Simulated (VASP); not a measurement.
Set up this calculation in VASP 6.6.1, as the native input.

| Item | Value |
| --- | --- |
| Task | single point |
| Functional | BLYP |
| Dispersion | D3(BJ) |
| Potentials or basis | VASP PAW PBE potentials, release 64 (Zr_sv, S) |
| Cutoff | 500 eV |
| k mesh | 13 × 13 × 13 |
| Occupations | fermi-dirac, width 0.1 eV |
| Spin | no spin polarisation |
| Dipole correction | no |
| Further INCAR settings | ALGO = Normal; EDIFF = 1e-06; NBANDS = 16 |

The structure of ZrS lies in POSCAR:

```
ZrS
1.0
    0.0000000000      2.5905651938      2.5905651938
    2.5905651938      0.0000000000      2.5905651938
    2.5905651938      2.5905651938      0.0000000000
Zr S
1 1
Direct
    0.0000000000      0.0000000000      0.0000000000
    0.5000000000      0.5000000000      0.5000000000
```

The input as run:

INCAR

```
PREC = Accurate
ENCUT = 500
EDIFF = 1E-6
ISMEAR = -1
SIGMA = 0.1
LREAL = F
LASPH = T
NELM = 120
ALGO = Normal
ISIF = 2
LWAVE = F
LCHARG = F
GGA = B5
ALDAX = 1.0
AGGAX = 1.0
AGGAC = 1.0
ALDAC = 0.0
IVDW = 12
VDW_S6 = 1.0
VDW_S8 = 2.6996
VDW_A1 = 0.4298
VDW_A2 = 4.2359
NBANDS = 16
GGA_COMPAT = F
```

KPOINTS

```
Automatic mesh
0
Gamma
  13 13 13
```

Potentials or basis: VASP PAW PBE potentials, release 64 (Zr_sv, S).

Command:

```console
$ cat potpaw_PBE.64/Zr_sv/POTCAR potpaw_PBE.64/S/POTCAR > POTCAR
$ mpirun -np 1 vasp_std > vasp.out
```

It gave:

| Property | Result |
| --- | --- |
| Pressure | 0.2 GPa |
| Band gap on the k mesh | zero (bands 9 and 10 overlap by 2.82 eV) |
| Dispersion energy per atom | -1.199 eV |

Caveat: the dispersion term is far too large for a dense solid, which distorts pressure and volume; the PAW data sets were made with another functional, which shifts forces and pressure a little.

Wall time 59 s on 1 thread of Intel Xeon 8481C, with other jobs on the host, peak memory 0.19 GiB.
